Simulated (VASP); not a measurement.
Input of a VASP 6.6.1 run:

The input INCAR:

```
PREC     = Accurate       # precision mode
ENCUT    = 400            # plane-wave cutoff, eV
EDIFF    = 1E-6           # SCF threshold, eV
ISMEAR   = 0              # smearing method
SIGMA    = 0.05           # smearing width, eV
LREAL    = False          # projectors in reciprocal space
LASPH    = True           # aspherical terms in the spheres
NELM     = 120            # most SCF steps
ALGO     = Normal         # electronic algorithm
ISIF     = 2              # what is computed and relaxed
LWAVE    = False          # write WAVECAR
LCHARG   = False          # write CHGCAR
LDIPOL   = True         
IDIPOL   = 3            
DIPOL    = 0.5 0.5 0.499
GGA      = PE             # functional
IVDW     = 12             # dispersion correction
NBANDS   = 85             # bands
ISYM     = 0            
GGA_COMPAT= False        
NELMDL   = -8
```

Contents of KPOINTS:

```
regular mesh
0
Gamma
  9 4 1
```

File POSCAR:

```
Bi2Se3
1.0
    4.1436098500      0.0000000000      0.0000000000
   -2.0718049250      9.5679435511      0.0000000000
    0.0000000000      0.0000000000     24.9310651012
Se Bi
9 6
Direct
    0.6890012785      0.3780025570      0.3008295061
    0.8344426570      0.6688853140      0.3834789461
    0.5234439355      0.0468878710      0.4135574796
    0.2124452140      0.4248904280      0.4436360132
    0.3578865925      0.7157731850      0.5262854532
    0.0468878710      0.0937757420      0.5563639868
    0.7358891495      0.4717782990      0.5864425204
    0.8813305280      0.7626610560      0.6690919604
    0.5703318065      0.1406636130      0.6991704939
    0.4081502310      0.8163004620      0.3279922790
    0.1152937045      0.2305874090      0.3563161731
    0.9315941665      0.8631883329      0.4707987862
    0.6387376400      0.2774752800      0.4991226803
    0.4550381020      0.9100762039      0.6136052933
    0.1621815755      0.3243631510      0.6419291874
```

Potentials or basis: VASP PAW PBE potentials, release 64 (Se, Bi_d).

Run with:

```console
$ cat potpaw_PBE.64/Se/POTCAR potpaw_PBE.64/Bi_d/POTCAR > POTCAR
$ mpirun -np 1 vasp_std > vasp.out
```

Q: Estimate the largest force.

A: 1.902 eV/Å.

Q: Predict the band gap on the k mesh.

A: 0.07 eV (least direct gap 0.16 eV).

Forces on the atoms (eV/Å):
```
Se   0.000 -0.659  0.478
Se   0.000  0.200 -0.874
Se   0.000 -0.692 -0.310
Se   0.000 -0.054 -0.472
Se   0.000 -0.010 -0.526
Se   0.000  0.735 -0.158
Se   0.000  0.273 -0.885
Se  -0.001  0.208 -0.578
Se   0.000  0.442 -1.157
Bi   0.001 -0.136  1.194
Bi   0.000  1.340 -0.761
Bi   0.000  0.023  0.683
Bi   0.000  0.071  0.584
Bi   0.000 -0.165  1.714
Bi  -0.001 -1.575  1.067
```

Caveat: spin-orbit coupling is left out, which moves the levels of the heavy elements.

Timing: the PBE+D3(BJ) single point behind this (15 atoms in its input) needed 56 min of wall time on one MPI rank of Intel Xeon 8259CL. The host was shared, so the time is rough.
